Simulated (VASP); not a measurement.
# BAu (P1) in VASP: single point with r2SCAN

Aim: the single point of BAu with r2SCAN.

All numbers are computed with VASP 6.6.1; they aren't measurements. Logs are shortened: lines on timing, memory, paths and dates and some standing lists are left out, and cuts for length are marked.

## Step 1: The cell of the first run

The typed cell holds 2 atoms: a = 2.937 Å, b = 2.938 Å, c = 2.941 Å, α = 90.00°, β = 90.06°, γ = 90.07°.

## Step 2: Single point, r2SCAN

File POSCAR:

```
BAu
1.0
    2.9369660200     -0.0017422600     -0.0015343200
   -0.0017422600      2.9378886300      0.0000262400
   -0.0015343200      0.0000262400      2.9405787300
Au B
1 1
Direct
    0.0331040000      0.0257970000      0.0255470000
    0.4894880000      0.4680830000      0.4545050000
```

File INCAR.step1:

```
SYSTEM = BAu
  PREC = Accurate
  ENCUT = 550
  ISMEAR = -1
  SIGMA = 0.1
  LREAL = .FALSE.
  LASPH = .TRUE.
  NELM = 120
  NBANDS = 14
  GGA = PE
  ALGO = Normal
  EDIFF = 1E-5
  LWAVE = .TRUE.
  LCHARG = .FALSE.
  GGA_COMPAT = .FALSE.
```

File INCAR.step2:

```
SYSTEM = BAu
  PREC = Accurate
  ENCUT = 550
  EDIFF = 1E-6
  ISMEAR = -1
  SIGMA = 0.1
  LREAL = .FALSE.
  LASPH = .TRUE.
  NELM = 120
  ALGO = Normal
  ISIF = 2
  LWAVE = .FALSE.
  LCHARG = .TRUE.
  METAGGA = R2SCAN
  LMIXTAU = .TRUE.
  LELF = .TRUE.
  LVHAR = .TRUE.
  NBANDS = 14
  ISTART = 1
  GGA_COMPAT = .FALSE.
```

File KPOINTS:

```
Automatic mesh
0
Gamma
  6 6 6
  0 0.5 0
```

Potentials or basis: VASP PAW PBE potentials, release 64 (Au, B).

Command:

```sh
$ cat potpaw_PBE.64/Au/POTCAR potpaw_PBE.64/B/POTCAR > POTCAR
$ cp INCAR.step1 INCAR
$ mpirun -np 1 vasp_std > vasp.out
$ cp INCAR.step2 INCAR
$ mpirun -np 1 vasp_std > vasp.out
```

OUTCAR:

```text
SYSTEM = BAu
   PREC = Accurate
   ENCUT = 550
   EDIFF = 1E-6
   ISMEAR = -1
   LREAL = .FALSE.
   LASPH = .TRUE.
   NELM = 120
   ISIF = 2
   METAGGA = R2SCAN
   ISTART = 1

 ion  position               nearest neighbor table
   1  0.033  0.026  0.026-   2 2.25   2 2.42   2 2.46   2 2.51   2 2.61   2 2.66   2 2.70   2 2.84

   2  0.489  0.468  0.455-   1 2.25   1 2.42   1 2.46   1 2.51   1 2.61   1 2.66   1 2.70   1 2.84

  LATTYP: Found a triclinic cell.
 ALAT       =     2.9369669375
 B/A-ratio  =     1.0003140005
 C/A-ratio  =     1.0012299059
 COS(alpha) =     0.0000181644
 COS(beta)  =     0.0010441963
 COS(gamma) =     0.0011862530

  Lattice vectors:

 A1 = (   2.9369660200,  -0.0017422600,  -0.0015343200)
 A2 = (   0.0017422600,  -2.9378886300,  -0.0000262400)
 A3 = (   0.0015343200,  -0.0000262400,  -2.9405787300)

Analysis of symmetry for initial positions (statically):
=====================================================================
 Subroutine PRICEL returns:
 Original cell was already a primitive cell.

 Routine SETGRP: Setting up the symmetry group for a
 triclinic supercell.

 Subroutine GETGRP returns: Found  1 space group operations
 (whereof  1 operations were pure point group operations)
 out of a pool of  2 trial point group operations.

The static configuration has the point symmetry C_1 .

Analysis of symmetry for dynamics (positions and initial velocities):
=====================================================================
 Subroutine PRICEL returns:
 Original cell was already a primitive cell.

 Routine SETGRP: Setting up the symmetry group for a
 triclinic supercell.

 Subroutine GETGRP returns: Found  1 space group operations
 (whereof  1 operations were pure point group operations)
 out of a pool of  2 trial point group operations.

The dynamic configuration has the point symmetry C_1 .

 Subroutine INISYM returns: Found  1 space group operations
 (whereof  1 operations are pure point group operations),
 and found     1 'primitive' translations

----------------------------------------------------------------------------------------

                                     Primitive cell

  volume of cell :      25.3727

  direct lattice vectors                    reciprocal lattice vectors
     2.936966020 -0.001742260 -0.001534320     0.340487638  0.000201918  0.000177656
    -0.001742260  2.937888630  0.000026240     0.000201918  0.340380619 -0.000002932
    -0.001534320  0.000026240  2.940578730     0.000177656 -0.000002932  0.340069206

  length of vectors
     2.936966938  2.937889147  2.940579130     0.340487745  0.340380679  0.340069252

  position of ions in fractional coordinates (direct lattice)
     0.033104000  0.025797000  0.025547000
     0.489488000  0.468083000  0.454505000

  ion indices of the primitive-cell ions
   primitive index   ion index
                 1           1
                 2           2

----------------------------------------------------------------------------------------

 KPOINTS: Automatic mesh

Automatic generation of k-mesh.
 Grid dimensions read from file:
 generate k-points for:    6    6    6

 Generating k-lattice:

  Cartesian coordinates                     Fractional coordinates (reciprocal lattice)
     0.056747940  0.000033653  0.000029609     0.166666667 -0.000000000  0.000000000
     0.000033653  0.056730103 -0.000000489    -0.000000000  0.166666667  0.000000000
     0.000029609 -0.000000489  0.056678201     0.000000000  0.000000000  0.166666667

  Length of vectors
     0.056747957  0.056730113  0.056678209

  Shift w.r.t. Gamma in fractional coordinates (k-lattice)
     0.000000000  0.500000000  0.000000000

 Subroutine IBZKPT returns following result:
 ===========================================

 Found    108 irreducible k-points:

 Following reciprocal coordinates:
            Coordinates               Weight
  0.000000  0.083333 -0.000000      2.000000
  0.166667  0.083333  0.000000      2.000000
  0.333333  0.083333  0.000000      2.000000
  0.500000  0.083333  0.000000      2.000000
 -0.333333  0.083333 -0.000000      2.000000
 -0.166667  0.083333 -0.000000      2.000000
[... 16 lines left out ...]
 -0.333333  0.083333  0.166667      2.000000
 -0.166667  0.083333  0.166667      2.000000
 [... further k-points ...]
   k-points           NKPTS =    108   k-points in BZ     NKDIM =    108   number of bands    NBANDS=     14
   number of dos      NEDOS =    301   number of ions     NIONS =      2
   total plane-waves  NPLWV =  13824
   dimension x,y,z NGX =    24 NGY =   24 NGZ =   24
   dimension x,y,z NGXF=    48 NGYF=   48 NGZF=   48
   ions per type =               1   1
   NGX,Y,Z   is equivalent  to a cutoff of  13.59, 13.58, 13.57 a.u.
   NGXF,Y,Z  is equivalent  to a cutoff of  27.17, 27.16, 27.14 a.u.
 SYSTEM =  BAu
   PREC   = accura    normal or accurate (medium, high low for compatibility)
   ISTART =      1    job   : 0-new  1-cont  2-samecut
   ICHARG =      0    charge: 1-file 2-atom 10-const
   ISPIN  =      1    spin polarized calculation?
   LNONCOLLINEAR =      F non collinear calculations
   LSORBIT =      F    spin-orbit coupling
   LASPH  =      T    aspherical Exc in radial PAW
   ENCUT  =  550.0 eV  40.42 Ry    6.36 a.u.   5.62  5.62  5.62*2*pi/ulx,y,z
   NELM   =    120;   NELMIN=  2; NELMDL=  0     # of ELM steps
   EDIFF  = 0.1E-05   stopping-criterion for ELM
   LREAL  =      F    real-space projection
   EDIFFG = 0.1E-04   stopping-criterion for IOM
   NSW    =      0    number of steps for IOM
   IBRION =     -1    ionic relax: 0-MD 1-quasi-New 2-CG
   NFREE  =      0    steps in history (QN), initial steepest desc. (CG)
   ISIF   =      2    stress and relaxation
   ISYM   =      2    0-nonsym 1-usesym 2-fastsym
   POTIM  = 0.5000    time-step for ionic-motion
   TEBEG  =    0.0;   TEEND  =   0.0 temperature during run
   PSTRESS=    0.0 pullay stress
   NELECT =      14.0000    total number of electrons
   NUPDOWN=      -1.0000    fix difference up-down
   EMIN   =  10.00;   EMAX   =-10.00  energy-range for DOS
   EFERMI =   0.00;   METHOD = LEGACY
   ISMEAR =    -1;   SIGMA  =   0.10  broadening in eV -4-tet -1-fermi 0-gaus
   EFERMI_NEDOS =   21; number of points for ismear=-14 and -15
   IALGO  =     38    algorithm
   IMIX   =      4    mixing-type and parameters
     AMIX     =   0.40;   BMIX     =  1.00
     AMIX_MAG =   1.60;   BMIX_MAG =  1.00
  volume/ion in A,a.u.               =      12.69        85.61
  Fermi-wavevector in a.u.,A,eV,Ry     =   1.342750  2.537430 24.531009  1.802978
  Thomas-Fermi vector in A             =   2.470879
   LORBIT       =      0    0 simple, 1 ext, 2 COOP (PROOUT), +10 PAW based schemes
   METAGGA = R2SCAN    functional components
   LHFCALC =     F    Hartree Fock is set to
   AEXX    =    0.0000 exact exchange contribution
   IVDW    =     0    specifies the selected vdW correction
   LEPSILON=     F    determine dielectric tensor
   LRPA    =     F    only Hartree local field effects (RPA)
 non-spin polarized calculation
  energy-cutoff  :      550.00
  volume of cell :       25.37
 maximum number of plane-waves:       750
 NGX is ok and might be reduce to    24
   NGX = 11   NGY = 11   NGZ = 11

 number of electron      14.0000001 magnetization

 Free energy of the ion-electron system (eV)
  ---------------------------------------------------
  ext. energy  EPLUGINS =         0.00000000
  ---------------------------------------------------
  free energy    TOTEN  =       -55.14375011 eV

  energy without entropy =      -55.11936911  energy(sigma->0) =      -55.13155961

 E-fermi :   9.1864     XC(G=0): -13.3500

 val. band max:        9.1386087850   @ k =  -0.3333   0.2500   0.5000
 cond. band min:       9.1914540137   @ k =   0.1667   0.2500   0.1667
 fundamental gap:      0.0528452288
 Fermi energy:         9.1864305119

 k-point     1 :       0.0000    0.0833   -0.0000
  band No.  band energies     occupation
      1      -4.0766      2.00000
      2       1.5946      2.00000
      3       1.6305      2.00000
      4       4.3154      2.00000
      5       4.5496      2.00000
      6       4.6817      2.00000
      7      10.2503      0.00005
      8      11.0939      0.00000
      9      11.2504      0.00000
     10      15.7839      0.00000
     11      21.6531      0.00000
     12      22.3114      0.00000
     13      28.5497      0.00000
     14      28.9703      0.00000

 k-point     2 :       0.1667    0.0833    0.0000
  band No.  band energies     occupation
      1      -3.5436      2.00000
      2       1.7203      2.00000
      3       1.8253      2.00000
      4       3.8451      2.00000
      5       4.2083      2.00000
      6       4.5940      2.00000
      7       9.2172      0.84732
      8      11.1295      0.00000
      9      11.9896      0.00000
     10      16.6442      0.00000
     11      21.2619      0.00000
     12      23.0409      0.00000
     13      26.4047      0.00000
     14      27.4169      0.00000

 k-point     3 :       0.3333    0.0833    0.0000
  band No.  band energies     occupation
      1      -2.0964      2.00000
      2       1.5679      2.00000
      3       1.9815      2.00000
      4       3.2850      2.00000
      5       3.5396      2.00000
      6       4.6744      2.00000
      7       7.0334      2.00000
      8      12.6569      0.00000
      9      13.2937      0.00000
     10      17.3223      0.00000
     11      20.4858      0.00000
     12      21.8085      0.00000
     13      23.7535      0.00000
     14      24.8356      0.00000

 k-point     4 :       0.5000    0.0833    0.0000
  band No.  band energies     occupation
      1      -0.4859      2.00000
      2       0.3143      2.00000
      3       2.1102      2.00000
      4       3.0357      2.00000
      5       3.3430      2.00000
      6       4.7206      2.00000
      7       6.4806      2.00000
      8      13.4366      0.00000
      9      13.9382      0.00000
     10      17.6592      0.00000
     11      20.0341      0.00000
     12      20.9253      0.00000
     13      21.8371      0.00000
     14      23.7005      0.00000

 k-point     5 :      -0.3333    0.0833   -0.0000
  band No.  band energies     occupation
      1      -2.1078      2.00000
      2       1.5828      2.00000
      3       1.9818      2.00000
      4       3.3266      2.00000
      5       3.5379      2.00000
      6       4.6652      2.00000
      7       6.9888      2.00000
      8      12.6082      0.00000
      9      13.2684      0.00000
     10      17.4473      0.00000
     11      20.7232      0.00000
[... 276 lines left out ...]
 k-point    22 :       0.5000    0.0833    0.1667
  band No.  band energies     occupation
      1      -0.3526      2.00000
      2       0.5603      2.00000
      3       2.4258      2.00000
      4       2.8702      2.00000
      5       3.9448      2.00000
      6       4.4110      2.00000
      7       6.5132      2.00000
      8      12.3203      0.00000
      9      13.5061      0.00000
     10      15.8796      0.00000
     11      20.5752      0.00000
     12      21.1930      0.00000
     13      22.8715      0.00000
     14      25.7882      0.00000

 k-point    23 :      -0.3333    0.0833    0.1667
  band No.  band energies     occupation
      1      -1.7242      2.00000
      2       1.6295      2.00000
      3       2.2708      2.00000
      4       3.2362      2.00000
      5       3.6603      2.00000
      6       4.2968      2.00000
      7       7.4225      2.00000
      8      11.3962      0.00000
      9      12.9156      0.00000
     10      16.9090      0.00000
     11      21.2419      0.00000
     12      22.0694      0.00000
     13      23.5308      0.00000
     14      25.7924      0.00000

 k-point    24 :      -0.1667    0.0833    0.1667
  band No.  band energies     occupation
      1      -3.0551      2.00000
      2       1.8801      2.00000
      3       2.0286      2.00000
      4       3.6447      2.00000
      5       4.0028      2.00000
      6       4.2085      2.00000
      7       9.5503      0.05121
      8      10.3640      0.00002
      9      11.8050      0.00000
     10      17.3178      0.00000
     11      22.2415      0.00000
     12      23.1991      0.00000
     13      24.8127      0.00000
     14      26.0996      0.00000

 [... further k-points ...]

------------------------ aborting loop because EDIFF is reached ----------------------------------------

  FORCE on cell =-STRESS in cart. coord.  units (eV):
  Direction    XX          YY          ZZ          XY          YZ          ZX
  --------------------------------------------------------------------------------------
  -------------------------------------------------------------------------------------
  Total        0.0771263      0.3565844     -0.0805769      0.2595062      0.3539005      0.2300451
  in kB        4.8701968     22.5167749     -5.0880866     16.3867030     22.3472958     14.5263608
  external PRESSURE =       7.4329617 kB  Pullay stress =       0.0000000 kB

 VOLUME and BASIS-vectors are now :
 -----------------------------------------------------------------------------
  energy-cutoff  :      550.00
  volume of cell :       25.37
      direct lattice vectors                 reciprocal lattice vectors
     2.936966020 -0.001742260 -0.001534320     0.340487638  0.000201918  0.000177656
    -0.001742260  2.937888630  0.000026240     0.000201918  0.340380619 -0.000002932
    -0.001534320  0.000026240  2.940578730     0.000177656 -0.000002932  0.340069206

 POSITION                                       TOTAL-FORCE (eV/Angst)
 -----------------------------------------------------------------------------------
      0.09714      0.07573      0.07507         0.017574      0.018687      0.116229
      1.43610      1.37433      1.33577        -0.017574     -0.018687     -0.116229
 -----------------------------------------------------------------------------------
    total drift:                                0.000052      0.000031     -0.000074

  FREE ENERGIE OF THE ION-ELECTRON SYSTEM (eV)
  ---------------------------------------------------
  free  energy   TOTEN  =       -55.1437501137 eV

  energy  without entropy=      -55.1193691107  energy(sigma->0) =      -55.13155961
```

Run time: 70 s. Hardware: 1 thread of Intel Xeon 8481C, shared host; peak memory 0.17 GiB.

What came out:

```
Free energy            : -55.1438 eV
Pressure               : 0.7 GPa
Largest force          : 0.119 eV/Å
Band gap on the k mesh : zero (bands 7 and 8 overlap by 2.18 eV)
```

Forces in eV/Å, atoms in the order of the input:
```
Au   0.018  0.019  0.116
B   -0.018 -0.019 -0.116
```

Stress tensor (GPa, compression positive):
```
 0.49  1.64  1.45
 1.64  2.25  2.23
 1.45  2.23 -0.51
```

Levels at points of the mesh, in eV from the Fermi level:
| k point | band 5 | band 6 | band 7 | band 8 | band 9 | band 10 |
| --- | --- | --- | --- | --- | --- | --- |
| (0.00, 0.08, 0.00) | -4.64 | -4.50 | 1.06 | 1.91 | 2.06 | 6.60 |

Caveat: the PAW data sets were made with another functional, which shifts forces and pressure a little; spin-orbit coupling is left out, which moves the levels of the heavy elements.

The gap in the log of VASP goes by the Fermi energy; the results here count the filled bands.